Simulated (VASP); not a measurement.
A run of VASP 6.6.1 is set up as follows.

File INCAR:

```
PREC = Accurate
ENCUT = 520
EDIFF = 1E-6
ISMEAR = 0
SIGMA = 0.05
LREAL = F
LASPH = T
NELM = 200
ALGO = Normal
ISIF = 2
LWAVE = F
LCHARG = F
ISPIN = 2
MAGMOM = 0 0 3
LORBIT = 11
LDIPOL = T
IDIPOL = 3
DIPOL = 0.5 0.5 0.299
GGA = PE
IVDW = 12
NBANDS = 28
GGA_COMPAT = F
NELMDL = -8
```

KPOINTS

```
regular mesh
0
Gamma
  6 6 1
```

POSCAR

```
SnGeN
1.0
    4.3384064002      0.0000000000      0.0000000000
   -2.1692032001      3.7571701546      0.0000000000
    0.0000000000      0.0000000000     16.2770937328
Ge Sn N
1 1 1
Direct
    0.3333333334      0.6666666667      0.2934856683
    0.6666666666      0.3333333333      0.2457441154
    0.7777777778      1.5555555556      0.3588663835
```

Potentials or basis: VASP PAW PBE potentials, release 64 (Ge_d, Sn_d, N).

The run is started by

```bash
$ cat potpaw_PBE.64/Ge_d/POTCAR potpaw_PBE.64/Sn_d/POTCAR potpaw_PBE.64/N/POTCAR > POTCAR
$ mpirun -np 1 vasp_std > vasp.out
```

(1) What does it give for the largest force?

(2) What does it give for the net moment?

Answers

(1) 2.311 eV/Å.

(2) 0.66 μB per cell.

Caveat: a moment this small can come from the mesh or the smearing.

The PBE+D3(BJ) single point behind this (3 atoms in its input) took 8.3 min (wall time) on one MPI rank of virtual AMD Turin. The host was shared with other jobs.
